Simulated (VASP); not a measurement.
Here is a VASP 6.6.1 calculation.

The input INCAR:

```
SYSTEM = Cs2SnBr6
  PREC = Accurate
  ENCUT = 600
  EDIFF = 1E-7
  ISMEAR = 0
  SIGMA = 0.02
  LREAL = .FALSE.
  LASPH = .TRUE.
  NELM = 100
  ALGO = Fast
  ISIF = 3
  LWAVE = .FALSE.
  LCHARG = .FALSE.
  GGA = PS
  IVDW = 12
  IBRION = 2
  NSW = 100
  EDIFFG = -0.002
```

The input KPOINTS:

```
regular mesh
0
G
  4 4 4
  0 0 0
```

The input POSCAR:

```
Cs2SnBr6
1.0
    0.0000000000      5.4931416073      5.4931416073
    5.4931416073      0.0000000000      5.4931416073
    5.4931416073      5.4931416073      0.0000000000
Cs Sn Br
2 1 6
Direct
    0.7500000000      0.7500000000      0.7500000000
    0.2500000000      0.2500000000      0.2500000000
    0.0000000000      0.0000000000      0.0000000000
    0.2393516100      0.2393516100      0.7606483900
    0.7606483900      0.7606483900      0.2393516100
    0.7606483900      0.2393516100      0.2393516100
    0.2393516100      0.7606483900      0.2393516100
    0.2393516100      0.7606483900      0.7606483900
    0.7606483900      0.2393516100      0.7606483900
```

Potentials or basis: VASP PAW PBE potentials, release 64 (Cs_sv, Sn_d, Br).

Command:

```sh
$ cat potpaw_PBE.64/Cs_sv/POTCAR potpaw_PBE.64/Sn_d/POTCAR potpaw_PBE.64/Br/POTCAR > POTCAR
$ mpirun -np 1 vasp_std > vasp.out
```

(1) Predict the relaxed cell.

(2) What does it give for the space group after relaxing (to 0.1 Å)?

(3) Estimate the band gap on the k mesh.

## Answers

(1) a = 7.432 Å, b = 7.432 Å, c = 7.432 Å, α = 60.00°, β = 60.00°, γ = 60.00°.

(2) Fm-3m (No. 225).

(3) 1.02 eV.

Caveat: spin-orbit coupling is left out, which moves the levels of the heavy elements.

Run time: the PBEsol+D3(BJ) cell relaxation behind this (9 atoms in its input) needed 17 min on one MPI rank of Intel Xeon 6975P-C (Granite Rapids). The host was shared, so the time is rough.
